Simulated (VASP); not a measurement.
Set up this calculation in VASP 6.6.1, as the native input.

| Property | Result |
| --- | --- |
| Task | single point |
| Functional | PBE |
| Potentials or basis | VASP PAW PBE potentials, release 64 (Sn_d, O) |
| Cutoff | 520 eV |
| k mesh | 1 × 1 × 1 |
| Occupations | fermi-dirac, width 0.1034 eV |
| Spin | no spin polarisation |
| Dipole correction | no |
| Further INCAR settings | LREAL = Auto; ALGO = Normal; EDIFF = 1e-07; NBANDS = 107; ISYM = 0 |

The structure of SnO2 lies in POSCAR:

```
SnO2
1.0
    6.8133110000     -0.0677660000     -0.0220850000
   -0.0677660000      6.5981650000     -0.0994380000
   -0.0220850000     -0.0994380000      6.3785550000
Sn O
7 14
Direct
    0.8393465959      0.6987277597      0.7935888396
    0.9978110300      0.2552616986      0.6672312725
    0.5752074351      0.0329668309      0.4696904882
    0.2914821417      0.8298157783      0.0631734938
    0.4363461612      0.3457987830      0.9972243313
    0.9192444401      0.1932014548      0.1371865696
    0.3816544926      0.5541481904      0.5214102923
    0.7608523325      0.2668514048      0.3993712673
    0.7633577490      0.0056384442      0.7160812177
    0.4629158158      0.6554359413      0.8264499930
    0.1636511062      0.1565313215      0.3205968117
    0.1321162244      0.2223894385      0.9288423080
    0.5454849718      0.0752039002      0.1026710848
   -0.0114502066      0.8591814662      1.0902372730
    0.0725540041      0.0387520693      0.4811827731
    0.1136312987      0.5498550094      0.6518407429
    0.8005717544      0.4218511994      0.9549093277
    0.7304606545      0.6808383595      0.4918686800
    0.4102866983      0.2562503168      0.6614813544
    0.3646173394      0.8330018142      0.3906329268
    0.2946417101      0.5443087696      0.1980066234
```

One way to write it, as run:

INCAR

```
SYSTEM = SnO2
PREC = Accurate
ENCUT = 520
EDIFF = 1E-7
ISMEAR = -1
SIGMA = 0.1034
LREAL = Auto
LASPH = .True.
NELM = 100
ALGO = Normal
ISIF = 2
LWAVE = .False.
LCHARG = .False.
GGA = PE
NBANDS = 107
ISYM = 0
```

KPOINTS

```
Automatic mesh
0
Gamma
  1 1 1
  0 0 0
```

Potentials or basis: VASP PAW PBE potentials, release 64 (Sn_d, O).

The run is started by

```console
$ cat potpaw_PBE.64/Sn_d/POTCAR potpaw_PBE.64/O/POTCAR > POTCAR
$ mpirun -np 1 vasp_gam > vasp.out
```

It gave:

```yaml
Pressure: 2.4 GPa
Largest_force: 3.274 eV/Å
Band_gap_on_the_k_mesh: 1.71 eV
```

Caveat: the k points lie up to 0.99 Å⁻¹ apart; spin-orbit coupling is left out, which moves the levels of the heavy elements.

Wall time 38 s on 1 thread of AMD EPYC 9R45 (Zen 5), with other jobs on the host, peak memory 0.28 GiB.
